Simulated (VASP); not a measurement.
# ZnSe (Fm-3m) in VASP: single point with r2SCAN

Aim: the single point of ZnSe with r2SCAN.

Everything below comes from runs of VASP 6.6.1. Logs are shortened: lines on timing, memory, paths and dates and some standing lists are left out, and cuts for length are marked.

## (1) The cell of the first run

It takes space group Fm-3m (No. 225, cubic). Conventional cell: a = 5.441 Å, b = 5.441 Å, c = 5.441 Å, α = 90.00°, β = 90.00°, γ = 90.00°. Zn (site symmetry m-3m) has 6 Se at 2.72 Å within 3.6 Å. Se (site symmetry m-3m) has 6 Zn at 2.72 Å within 3.6 Å.

## (2) Single point, r2SCAN

POSCAR reads:

```
ZnSe
1.0
    0.0000000000      2.7203170000      2.7203170000
    2.7203170000      0.0000000000      2.7203170000
    2.7203170000      2.7203170000      0.0000000000
Zn Se
1 1
Direct
    0.0000000000      0.0000000000      0.0000000000
    0.5000000000      0.5000000000      0.5000000000
```

INCAR.step1 reads:

```
PREC = Accurate ; ENCUT = 550
ISMEAR = -5 ; SIGMA = 0.1
LREAL = False ; LASPH = True
NELM = 120 ; NBANDS = 16
GGA = PE ; ALGO = Normal
EDIFF = 1E-5 ; LWAVE = True
LCHARG = False ; GGA_COMPAT = False
```

INCAR.step2 reads:

```
PREC = Accurate ; ENCUT = 550
EDIFF = 1E-6 ; ISMEAR = -5
SIGMA = 0.1 ; LREAL = False
LASPH = True ; NELM = 120
ALGO = Normal ; ISIF = 2
LWAVE = False ; LCHARG = True
METAGGA = R2SCAN ; LMIXTAU = True
LELF = True ; LVHAR = True
NBANDS = 16 ; ISTART = 1
GGA_COMPAT = False
```

KPOINTS reads:

```
regular mesh
0
Gamma
  8 8 8
```

Potentials or basis: VASP PAW PBE potentials, release 64 (Zn, Se).

Started as:

```console
$ cat potpaw_PBE.64/Zn/POTCAR potpaw_PBE.64/Se/POTCAR > POTCAR
$ cp INCAR.step1 INCAR
$ mpirun -np 1 vasp_std > vasp.out
$ cp INCAR.step2 INCAR
$ mpirun -np 1 vasp_std > vasp.out
```

OUTCAR:

```text
PREC = Accurate
   ENCUT = 550
   EDIFF = 1E-6
   ISMEAR = -5
   LREAL = False
   LASPH = True
   NELM = 120
   ISIF = 2
   METAGGA = R2SCAN
   ISTART = 1

 ion  position               nearest neighbor table
   1  0.000  0.000  0.000-   2 2.72   2 2.72   2 2.72   2 2.72   2 2.72   2 2.72
   2  0.500  0.500  0.500-   1 2.72   1 2.72   1 2.72   1 2.72   1 2.72   1 2.72

  LATTYP: Found a face centered cubic cell.
 ALAT       =     5.4406340000

  Lattice vectors:

 A1 = (   0.0000000000,   2.7203170000,   2.7203170000)
 A2 = (   2.7203170000,   0.0000000000,   2.7203170000)
 A3 = (   2.7203170000,   2.7203170000,   0.0000000000)

Analysis of symmetry for initial positions (statically):
=====================================================================
 Subroutine PRICEL returns:
 Original cell was already a primitive cell.

 Routine SETGRP: Setting up the symmetry group for a
 face centered cubic supercell.

 Subroutine GETGRP returns: Found 48 space group operations
 (whereof 48 operations were pure point group operations)
 out of a pool of 48 trial point group operations.

The static configuration has the point symmetry O_h .

Analysis of symmetry for dynamics (positions and initial velocities):
=====================================================================
 Subroutine PRICEL returns:
 Original cell was already a primitive cell.

 Routine SETGRP: Setting up the symmetry group for a
 face centered cubic supercell.

 Subroutine GETGRP returns: Found 48 space group operations
 (whereof 48 operations were pure point group operations)
 out of a pool of 48 trial point group operations.

The dynamic configuration has the point symmetry O_h .

 Subroutine INISYM returns: Found 48 space group operations
 (whereof 48 operations are pure point group operations),
 and found     1 'primitive' translations

----------------------------------------------------------------------------------------

                                     Primitive cell

  volume of cell :      40.2614

  direct lattice vectors                    reciprocal lattice vectors
     0.000000000  2.720317000  2.720317000    -0.183802108  0.183802108  0.183802108
     2.720317000  0.000000000  2.720317000     0.183802108 -0.183802108  0.183802108
     2.720317000  2.720317000  0.000000000     0.183802108  0.183802108 -0.183802108
[... 78 lines left out ...]
   ISTART =      1    job   : 0-new  1-cont  2-samecut
   ICHARG =      0    charge: 1-file 2-atom 10-const
   ISPIN  =      1    spin polarized calculation?
   LNONCOLLINEAR =      F non collinear calculations
   LSORBIT =      F    spin-orbit coupling
   LASPH  =      T    aspherical Exc in radial PAW
   ENCUT  =  550.0 eV  40.42 Ry    6.36 a.u.   7.36  7.36  7.36*2*pi/ulx,y,z
   NELM   =    120;   NELMIN=  2; NELMDL=  0     # of ELM steps
   EDIFF  = 0.1E-05   stopping-criterion for ELM
   LREAL  =      F    real-space projection
   EDIFFG = 0.1E-04   stopping-criterion for IOM
   NSW    =      0    number of steps for IOM
   IBRION =     -1    ionic relax: 0-MD 1-quasi-New 2-CG
   NFREE  =      0    steps in history (QN), initial steepest desc. (CG)
   ISIF   =      2    stress and relaxation
   ISYM   =      2    0-nonsym 1-usesym 2-fastsym
   POTIM  = 0.5000    time-step for ionic-motion
   TEBEG  =    0.0;   TEEND  =   0.0 temperature during run
   PSTRESS=    0.0 pullay stress
   NELECT =      18.0000    total number of electrons
   NUPDOWN=      -1.0000    fix difference up-down
   EMIN   =  10.00;   EMAX   =-10.00  energy-range for DOS
   EFERMI =   0.00;   METHOD = LEGACY
   ISMEAR =    -5;   SIGMA  =   0.10  broadening in eV -4-tet -1-fermi 0-gaus
   EFERMI_NEDOS =   21; number of points for ismear=-14 and -15
   IALGO  =     38    algorithm
   IMIX   =      4    mixing-type and parameters
     AMIX     =   0.40;   BMIX     =  1.00
     AMIX_MAG =   1.60;   BMIX_MAG =  1.00
  volume/ion in A,a.u.               =      20.13       135.85
  Fermi-wavevector in a.u.,A,eV,Ry     =   1.251803  2.365566 21.320492  1.567012
  Thomas-Fermi vector in A             =   2.385734
   LORBIT       =      0    0 simple, 1 ext, 2 COOP (PROOUT), +10 PAW based schemes
   METAGGA = R2SCAN    functional components
   LHFCALC =     F    Hartree Fock is set to
   AEXX    =    0.0000 exact exchange contribution
   IVDW    =     0    specifies the selected vdW correction
   LEPSILON=     F    determine dielectric tensor
   LRPA    =     F    only Hartree local field effects (RPA)
 non-spin polarized calculation
 Fermi weights with tetrahedron method with Bloechl corrections
  energy-cutoff  :      550.00
  volume of cell :       40.26
 maximum number of plane-waves:      1243
 NGX is ok and might be reduce to    30

 number of electron      18.0000010 magnetization

 Free energy of the ion-electron system (eV)
  ---------------------------------------------------
  ext. energy  EPLUGINS =         0.00000000
  ---------------------------------------------------
  free energy    TOTEN  =       -24.22559747 eV

  energy without entropy =      -24.22559747  energy(sigma->0) =      -24.22559747

 E-fermi :   2.4015     XC(G=0): -10.7775

 val. band max:        2.4689881694   @ k =  -0.2500   0.1250   0.0000
 cond. band min:       2.6937593235   @ k =   0.3750   0.3750   0.0000
 fundamental gap:      0.2247711541
 Fermi energy:         2.4015286098

 k-point     1 :       0.0000    0.0000    0.0000
  band No.  band energies     occupation
      1     -11.4736      2.00000
      2      -4.2936      2.00000
      3      -4.2936      2.00000
      4      -4.2603      2.00000
      5      -4.2603      2.00000
      6      -4.2603      2.00000
[... 433 lines left out ...]
      3      -4.4023      2.00000
      4      -4.3671      2.00000
      5      -4.1619      2.00000
      6      -4.1500      2.00000
[... 8 lines left out ...]
     15      14.8013      0.00000
     16      18.2532      0.00000

 [... further k-points ...]
[... 5 lines left out ...]
  --------------------------------------------------------------------------------------
  -------------------------------------------------------------------------------------
  Total       -1.1710673     -1.1710673     -1.1710673      0.0000000      0.0000000      0.0000000
  in kB      -46.6019282    -46.6019282    -46.6019282      0.0000000      0.0000000      0.0000000
  external PRESSURE =     -46.6019282 kB  Pullay stress =       0.0000000 kB

 VOLUME and BASIS-vectors are now :
 -----------------------------------------------------------------------------
  energy-cutoff  :      550.00
  volume of cell :       40.26
      direct lattice vectors                 reciprocal lattice vectors
     0.000000000  2.720317000  2.720317000    -0.183802108  0.183802108  0.183802108
     2.720317000  0.000000000  2.720317000     0.183802108 -0.183802108  0.183802108
     2.720317000  2.720317000  0.000000000     0.183802108  0.183802108 -0.183802108

 POSITION                                       TOTAL-FORCE (eV/Angst)
 -----------------------------------------------------------------------------------
      0.00000      0.00000      0.00000         0.000000      0.000000     -0.000000
      2.72032      2.72032      2.72032         0.000000     -0.000000      0.000000
 -----------------------------------------------------------------------------------
    total drift:                               -0.000000      0.000000      0.000000

  FREE ENERGIE OF THE ION-ELECTRON SYSTEM (eV)
  ---------------------------------------------------
  free  energy   TOTEN  =       -24.2255974687 eV

  energy  without entropy=      -24.2255974687  energy(sigma->0) =      -24.22559747
```

OUTCAR.step1:

```text
PREC = Accurate
   ENCUT = 550
   ISMEAR = -5
   LREAL = False
   LASPH = True
[... 680 lines left out ...]
      0.00000      0.00000      0.00000         0.000000     -0.000000      0.000000
      2.72032      2.72032      2.72032        -0.000000      0.000000     -0.000000
 -----------------------------------------------------------------------------------
    total drift:                               -0.000000      0.000000      0.000000

  FREE ENERGIE OF THE ION-ELECTRON SYSTEM (eV)
  ---------------------------------------------------
  free  energy   TOTEN  =        -5.4090756933 eV

  energy  without entropy=       -5.4090756933  energy(sigma->0) =       -5.40907569
```

OSZICAR.step1:

```text
N       E                     dE             d eps       ncg     rms          rms(c)
DAV:   1     0.880827022371E+02    0.88083E+02   -0.91894E+03   928   0.139E+03
DAV:   2    -0.596468538663E+00   -0.88679E+02   -0.83734E+02  1080   0.263E+02
DAV:   3    -0.572005203711E+01   -0.51236E+01   -0.51109E+01  1136   0.592E+01
DAV:   4    -0.575746449846E+01   -0.37412E-01   -0.37419E-01  1128   0.554E+00
DAV:   5    -0.575761919175E+01   -0.15469E-03   -0.15471E-03  1144   0.328E-01    0.410E+00
DAV:   6    -0.542930709031E+01    0.32831E+00   -0.60492E-01  1264   0.225E+01    0.323E+00
DAV:   7    -0.541027235243E+01    0.19035E-01   -0.12815E-01  1080   0.336E+00    0.140E+00
DAV:   8    -0.540950966016E+01    0.76269E-03   -0.41515E-03  1152   0.656E-01    0.431E-01
DAV:   9    -0.540909779237E+01    0.41187E-03   -0.11205E-03  1232   0.292E-01    0.562E-02
DAV:  10    -0.540903546258E+01    0.62330E-04   -0.69517E-05  1088   0.718E-02    0.166E-02
DAV:  11    -0.540907256274E+01   -0.37100E-04   -0.68494E-06   856   0.408E-02    0.415E-03
DAV:  12    -0.540907569330E+01   -0.31306E-05   -0.15537E-06   552   0.168E-02
   1 F= -.54090757E+01 E0= -.54090757E+01  d E =0.000000E+00
```

Run time: 3.3 min. Hardware: 1 thread of Intel Xeon 8259CL, shared host; peak memory 0.18 GiB.

What came out:

- Free energy: -24.2256 eV
- Pressure: -4.7 GPa
- Band gap on the k mesh: zero (bands 9 and 10 overlap by 0.62 eV)

Caveat: the cell stands under tension; semilocal functionals underestimate gaps, and a narrow one can read as zero; the PAW data sets were made with another functional, which shifts forces and pressure a little; tetrahedron occupations give inexact forces and stress in metals.

The gap in the log of VASP goes by the Fermi energy; the results here count the filled bands.